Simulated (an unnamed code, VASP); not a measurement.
Pt: VASP beside the unnamed code

```
Pt
1.0
     0.00000    1.97053    1.82412
     1.97053    0.00000    1.82412
     1.97053    1.97053    0.00000
Pt
1
Direct
  0.00000 0.00000 0.00000
```

Alike in both runs: task single point; functional LDA; k mesh 22 × 22 × 22; occupations gaussian, width 0.15 eV; no spin polarisation.

|  | VASP | unnamed code |
| --- | --- | --- |
| version | VASP 6.6.1 | unnamed code |
| potentials or method | VASP PAW LDA potentials, release 64 (Pt), cutoff 520 eV | scalar-relativistic, plane waves, PAW |
| valence electrons in the cell | 10 | 18 |

VASP gave:

| Item | Value |
| --- | --- |
| gap on the k mesh at the Fermi level (eV) | none |
| pressure (GPa) | 15.6 |
| traceless stress, the component that is largest in VASP (GPa) | 4.78 |

Q: Estimate the unnamed code's values.

A: gap on the k mesh at the Fermi level (eV): none; pressure (GPa): 14.7; traceless stress, the component that is largest in VASP (GPa): 4.76.

LDA's correlation is that of Perdew and Zunger in VASP and of Perdew and Wang (1992) in the unnamed code. A gap of «none» marks a metal or a gap that the smearing closes. VASP's potentials hold 10 valence electrons a cell and the unnamed code's 18, so a difference there can come from the potentials and not from the codes.

Spin-orbit coupling is off throughout.

Run times:

- unnamed code: 5.2 s of wall time on 1 thread of an Intel Xeon 6975P-C (Granite Rapids), started by `dft run input.yaml --threads 1 --pin off --max-ram 2048MiB --backend cpu --events-out ev --progress --plain --runs-dir out`.

Each time is that of a single run on a host shared with other jobs, which can slow it. A run may also have computed things that aren't shown. The unnamed code was a development build. These times show the scale of the cost.
